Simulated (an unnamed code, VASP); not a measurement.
Two plane-wave programs on Sc4Ta

```
Sc Ta
1.0
     4.62400    0.00000    0.00000
     0.00000    4.62400    0.00000
     0.00000    0.00000    4.62400
Sc Ta
4 1
Direct
  0.25000 0.25000 0.25000
  0.75000 0.75000 0.25000
  0.25000 0.75000 0.75000
  0.75000 0.25000 0.75000
  0.00000 0.00000 0.00000
```

Change from the starting cell: species swapped into the SnI4 type (P-43m, No. 215).

Alike in both runs: task relaxation of cell and atoms; functional PBE; k mesh 4 × 4 × 4; occupations gaussian, width 0.1 eV; no spin polarisation.

```csv
,VASP,unnamed code
version,VASP 6.6.1,unnamed code
potentials or method,"VASP PAW PBE potentials, release 64 (Sc_sv, Ta_sv_GW), cutoff 500 eV","scalar-relativistic, plane waves, PAW"
valence electrons in the cell,57,57
```

```csv
,VASP,unnamed code,unnamed code less VASP
"gap on the k mesh at the Fermi level, each at its own relaxed structure (eV)",none,none,-
relaxed volume (Å³/atom),25.13,25.20,+0.066
relaxed length of the cell vector where the two differ most in proportion (Å),5.009,5.013,+0.0044
```

A gap of «none» marks a metal or a gap that the smearing closes.

Neither program's run includes spin-orbit coupling. Noted on VASP's run: the volume moved by over 15 %.

Run times:

- unnamed code: 19 s of wall time on 1 thread of an Arm Neoverse V2, started by `dft run input.yaml --threads 1 --pin off --max-ram 2560MiB --backend cpu --events-out ev --progress --plain --runs-dir out`.

Each run was timed once on a shared host, so it is rough. The unnamed code's time covers its whole relaxation, of 6 steps. The unnamed code was a development build. These times show the scale of the cost.
